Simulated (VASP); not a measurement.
**YN: single point with PBE**

Crystal: YN.

```
CELL_PARAMETERS angstrom
0.00000 2.64799 2.64799
2.64799 0.00000 2.64799
2.64799 2.64799 0.00000
ATOMIC_POSITIONS crystal
Y 0.00000 0.00000 0.00000
N 0.25000 0.25000 0.25000
```

| Item | Value |
| --- | --- |
| Program | VASP 6.6.1 |
| Task | single point |
| Functional | PBE |
| Potentials or basis | VASP PAW PBE potentials, release 64 (Y_sv, N) |
| Cutoff | 600 eV |
| k mesh | 9 × 9 × 9 |
| Occupations | gaussian, width 0.015 eV |
| Spin | no spin polarisation |
| Dipole correction | no |
| Further INCAR settings | ALGO = Normal; EDIFF = 1e-06; NBANDS = 15 |

- Pressure: -1.3 GPa
- Band gap on the k mesh: 2.08 eV, indirect (least direct gap 2.32 eV)

Levels at points of the mesh, in eV from the valence-band top:
| k point | band 6 | band 7 | band 8 | band 9 | band 10 | band 11 |
| --- | --- | --- | --- | --- | --- | --- |
| (0.00, 0.00, 0.00) | -1.44 | -1.44 | -1.44 | 2.08 | 5.47 | 5.47 |

Wall time 40 s on 1 thread of Intel(R) Xeon(R) Platinum 8259CL CPU @ 2.50GHz (Skylake/Cascade Lake), on a shared host, peak memory 0.19 GiB.

A k mesh can miss the band edges. A hybrid or GW would open this gap; PBE tends to underestimate it.
